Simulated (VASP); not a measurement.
LiCl: single point with PBE

The system is LiCl.

```xyz
12
Lattice="3.9062 0.0000 0.0000 -1.9531 3.3829 0.0000 0.0000 0.0000 19.0282" Properties=species:S:1:pos:R:3 pbc="T T T"
Li    0.0000    0.0000    3.5691
Li    0.0000    0.0000   13.0832
Li    0.0000    2.2553    9.9057
Li    1.9531    1.1276    0.3916
Li    0.0000    2.2553   16.2409
Li    1.9531    1.1276    6.7268
Cl    0.0000    0.0000    5.9524
Cl    0.0000    0.0000   15.4664
Cl    0.0000    2.2553   18.6334
Cl    1.9531    1.1276    9.1193
Cl    0.0000    2.2553   12.2971
Cl    1.9531    1.1276    2.7831
```

The cell was generated, and may not be a known phase.

```yaml
Program: VASP 6.6.1
Task: single point
Functional: PBE
Potentials_or_basis: VASP PAW PBE potentials, release 64 (Li_sv, Cl)
Cutoff: 520 eV
k_mesh: 6 × 6 × 2
Occupations: gaussian, width 0.02 eV
Spin: no spin polarisation
Dipole_correction: no
Further_INCAR_settings: ALGO = Normal; EDIFF = 1e-07; NBANDS = 42
```

```yaml
Band_gap_on_the_k_mesh: 5.96 eV
```

Levels at points of the mesh, in eV from the valence-band top:
```csv
k point,band 27,band 28,band 29,band 30,band 31,band 32,band 33,band 34
"(0.00, 0.00, 0.00)",-0.10,-0.02,-0.02,0.00,5.96,6.62,6.65,7.76
"(0.50, 0.00, 0.00)",-0.45,-0.44,-0.35,-0.30,6.86,7.07,7.64,7.77
"(0.00, 0.00, 0.50)",-0.04,-0.04,-0.04,-0.04,6.15,6.15,7.23,7.23
"(0.50, 0.00, 0.50)",-0.39,-0.39,-0.34,-0.34,6.94,6.94,7.77,7.77
```

Wall time 8.4 min on 1 thread of Intel Xeon 8259CL, on a shared host, peak memory 0.36 GiB.

 A k mesh can miss the band edges.
